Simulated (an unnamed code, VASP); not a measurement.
## Ga4AsN3 in VASP and in the unnamed code

```
N Ga As
1.0
     4.80029    0.00000    0.00000
     0.00000    4.80029    0.00000
     0.00000    0.00000    4.80029
N Ga As
3 4 1
Direct
  0.50000 0.00000 0.00000
  0.00000 0.50000 0.00000
  0.00000 0.00000 0.50000
  0.22699 0.77301 0.77301
  0.77301 0.22699 0.77301
  0.77301 0.77301 0.22699
  0.22699 0.22699 0.22699
  0.50000 0.50000 0.50000
```

Alike in both runs: task single point; functional PBE; k mesh 6 × 6 × 6; occupations fermi-dirac, width 0.02 eV; no spin polarisation.

|  | VASP | unnamed code |
| --- | --- | --- |
| version | VASP 6.6.1 | unnamed code |
| potentials or method | VASP PAW PBE potentials, release 64 (N, Ga_d, As) | plane waves, PAW |
| plane-wave cutoff (eV) | 520 | 420 |
| valence electrons in the cell | 72 | 82 |

The unnamed code gave:

```
pressure (GPa)                     : 4.9
rms of the force components (eV/Å) : 0.036
```

Which values does VASP return?

Pressure (GPa): 5.2; rms of the force components (eV/Å): 0.033.

VASP's potentials hold 72 valence electrons a cell and the unnamed code's 82, so a difference there can come from the potentials and not from the codes.

Run times:

|  | VASP | unnamed code |
| --- | --- | --- |
| wall time | not given | 4.6 s |
| run on | 1 core | 4 threads |
| processor | AMD EPYC 9R45 (Zen 5) | Intel Xeon Platinum 8488C (Sapphire Rapids) |
| launch command | `mpirun -np 1 vasp_std > vasp.out` | `dft run input.yaml --threads 4 --pin off --max-ram 6451MiB --backend cpu --events-out ev --progress --plain --runs-dir out` |

Each run was timed once on a host shared with other jobs, which can slow it. A run may also have computed things that aren't shown. The unnamed code was a development build. These times show the scale of the cost.
